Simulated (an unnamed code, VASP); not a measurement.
**Si4Cl in VASP and in the unnamed code**

INCAR

```
SYSTEM = Si4Cl
  PREC = Accurate
  ENCUT = 600
  EDIFF = 1E-7
  ISMEAR = 0
  SIGMA = 0.1
  LREAL = .FALSE.
  LASPH = .TRUE.
  NELM = 100
  ALGO = Normal
  ISIF = 3
  LWAVE = .FALSE.
  LCHARG = .FALSE.
  GGA = PE
  IBRION = 2
  NSW = 90
  EDIFFG = -0.04
```

Contents of KPOINTS:

```
Automatic mesh
0
G
  4 4 4
  0 0 0
```

File POSCAR:

```
Si4Cl
1.0
    5.7923187100      0.0000000000      0.0000000000
    0.0000000000      5.7923187100      0.0000000000
    0.0000000000      0.0000000000      5.7923187100
Si Cl
4 1
Direct
    0.2500000000      0.2500000000      0.2500000000
    0.7500000000      0.7500000000      0.2500000000
    0.7500000000      0.2500000000      0.7500000000
    0.2500000000      0.7500000000      0.7500000000
    0.0000000000      0.0000000000      0.0000000000
```

Input for the unnamed code:

```yaml
crystal:
  lattice:
    - [5.79231871, 0.0, 0.0]
    - [0.0, 5.79231871, 0.0]
    - [0.0, 0.0, 5.79231871]
  atoms:
    - { symbol: Si, position: [0.25, 0.25, 0.25] }
    - { symbol: Si, position: [0.75, 0.75, 0.25] }
    - { symbol: Si, position: [0.75, 0.25, 0.75] }
    - { symbol: Si, position: [0.25, 0.75, 0.75] }
    - { symbol: Cl, position: [0.0, 0.0, 0.0] }
basis:
  ecutwfc: 420
kpoints:
  mp_grid: { grid: [4, 4, 4] }
hamiltonian:
  xc: pbe
scf:
  occupations: { method: gaussian, width: 0.1 }
  lower_state_search: "off"
output:
  forces: true
  stress: true
  eigenvalues: true
relax:
  adjacent_minimum: "off"
  f_tol: 0.04
  max_steps: 70
  cell: { stress_tol: 0.4 }
```

Change from the starting cell: ordered vacancies on the anion sites of cuprite (P-43m, No. 215).

Alike in both runs: task relaxation of cell and atoms; functional PBE; k mesh 4 × 4 × 4; occupations gaussian, width 0.1 eV; no spin polarisation.

```csv
,VASP,unnamed code
version,VASP 6.6.1,unnamed code
potentials or method,"VASP PAW PBE potentials, release 64 (Si, Cl), cutoff 600 eV","scalar-relativistic, plane waves, PAW"
valence electrons in the cell,23,23
```

```csv
,VASP,unnamed code,unnamed code less VASP
"gap on the k mesh at the Fermi level, each at its own relaxed structure (eV)",none,none,-
relaxed volume (Å³/atom),20.79,20.78,-0.015
relaxed cell length with the largest relative difference (Å),4.702,4.701,-0.0011
```

A gap of «none» marks a metal or a gap that the smearing closes.

Noted on VASP's run: the volume moved by over 15 %.

Time and hardware:

- unnamed code: 30 s of wall time on 1 thread of an Arm Neoverse V1, started by `dft run input.yaml --threads 1 --pin off --max-ram 2048MiB --backend cpu --events-out ev --progress --plain --runs-dir out`.

Each run was timed once on a host shared with other jobs, which can slow it. The unnamed code's time covers its whole relaxation, of 10 steps. The unnamed code was a development build. These times show the scale of the cost.
